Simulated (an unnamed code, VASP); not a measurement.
## Ge3Pd: VASP beside the unnamed code

File INCAR:

```
SYSTEM = Ge3Pd
PREC = Accurate
ENCUT = 520
EDIFF = 1E-6
ISMEAR = 0
SIGMA = 0.1
LREAL = .False.
LASPH = .True.
NELM = 150
ALGO = Normal
ISIF = 2
LWAVE = .False.
LCHARG = .False.
ISPIN = 2
MAGMOM = 0 0 0 1
LORBIT = 11
LMAXMIX = 4
GGA = PE
NBANDS = 38
```

Contents of KPOINTS:

```
Automatic mesh
0
Gamma
  4 4 4
  0 0 0
```

File POSCAR:

```
Ge3Pd
1.0
    3.8220376155      0.0000000000      0.0000000000
    0.0000000000      3.8220376155      0.0000000000
    0.0000000000      0.0000000000      5.1020246700
Ge Pd
3 1
Direct
    0.5000000000      0.0000000000      0.1273426319
    0.0000000000      0.5000000000      0.1273426319
    0.0000000000      0.0000000000      0.6399472385
    0.5000000000      0.5000000000      0.5106581677
```

Input for the unnamed code:

```yaml
crystal:
  lattice:
    - [3.8220376155, 0.0, 0.0]
    - [0.0, 3.8220376155, 0.0]
    - [0.0, 0.0, 5.10202467]
  atoms:
    - { symbol: Ge, position: [0.5, 0.0, 0.1273426319] }
    - { symbol: Ge, position: [0.0, 0.5, 0.1273426319] }
    - { symbol: Ge, position: [0.0, 0.0, 0.6399472385] }
    - { symbol: Pd, position: [0.5, 0.5, 0.5106581677], spin: 1.0 }
basis:
  ecutwfc: 420
kpoints:
  mp_grid: { grid: [4, 4, 4] }
hamiltonian:
  xc: pbe
scf:
  occupations: { method: gaussian, width: 0.1 }
  lower_state_search: "off"
output:
  forces: true
  stress: true
  eigenvalues: true
  populations: true
magnetization:
  spin_polarized: true
```

Alike in both runs: task single point; functional PBE; k mesh 4 × 4 × 4; occupations gaussian, width 0.1 eV; collinear spin.

|  | VASP | unnamed code |
| --- | --- | --- |
| version | VASP 6.6.1 | unnamed code |
| potentials or method | VASP PAW PBE potentials, release 64 (Ge_d, Pd) | scalar-relativistic, plane waves, PAW |
| plane-wave cutoff (eV) | 520 | 420 |
| valence electrons in the cell | 52 | 60 |

|  | VASP | unnamed code | unnamed code less VASP |
| --- | --- | --- | --- |
| gap on the k mesh at the Fermi level (eV) | none | none | - |
| pressure (GPa) | 0.3 | 0.3 | -0.05 |
| traceless stress, the component that is largest in VASP (GPa) | -0.72 | -0.69 | +0.028 |
| rms of the force components (eV/Å) | 0.054 | 0.056 | +0.0023 |
| net moment per atom (μB) | 0.00 | 0.00 | 0.000 |

Atom by atom the forces differ by 0.003 eV/Å (rms over components). A gap of «none» marks a metal or a gap that the smearing closes. With one functional, cell and mesh, what is left measures potentials, basis and numerics. VASP's potentials hold 52 valence electrons a cell and the unnamed code's 60, so a difference there can come from the potentials and not from the codes. The unnamed code's warnings: seeded moment not kept.

The k mesh is coarse, so the values compare programs but aren't converged.

Cost of the runs:

- unnamed code: 18 s of wall time on 1 thread of an Arm Neoverse V1, started by `dft run input.yaml --threads 1 --pin off --max-ram 2560MiB --backend cpu --events-out ev --progress --plain --runs-dir out`.

Each time is that of a single run on a host shared with other jobs, which can slow it. A time includes anything else that the run computed. The unnamed code was a development build. These times show the scale of the cost.
